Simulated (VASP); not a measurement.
Ge, 2 atoms in the cell. It takes space group Fd-3m (No. 227, cubic). The conventional cell has a = 5.622 Å, b = 5.622 Å, c = 5.622 Å, α = 90.00°, β = 90.00°, γ = 90.00°. Ge (site symmetry -43m) has 4 Ge at 2.43 Å within 3.2 Å. 

```yaml
Program: VASP 6.6.1
Task: single point
Functional: LDA
Potentials_or_basis: VASP PAW LDA potentials, release 64 (Ge_d)
Cutoff: 410 eV
k_mesh: 14 × 14 × 14
Occupations: gaussian, width 0.1 eV
Spin: no spin polarisation
Dipole_correction: no
k_mesh_for_the_DOS: 21 × 21 × 21
Occupations_for_the_DOS: tetrahedron
Further_INCAR_settings: ALGO = Normal; EDIFF = 1e-06; NBANDS = 21
```

Potentials or basis: VASP PAW LDA potentials, release 64 (Ge_d).

The run is started by

```sh
$ cat potpaw_LDA.64/Ge_d/POTCAR > POTCAR
$ cp INCAR.step1 INCAR
$ cp KPOINTS.step1 KPOINTS
$ mpirun -np 1 vasp_std > vasp.out
$ cp INCAR.step2 INCAR
$ cp KPOINTS.step2 KPOINTS
$ mpirun -np 1 vasp_std > vasp.out
```

Hardware: 1 thread of Intel(R) Xeon(R) Platinum 8559C (Emerald Rapids) (shared host).

Estimate the wall time of this run.

Run time: 87 s on 1 thread of Intel(R) Xeon(R) Platinum 8559C (Emerald Rapids) (shared host), peak memory 0.25 GiB. Counts: k points 286.
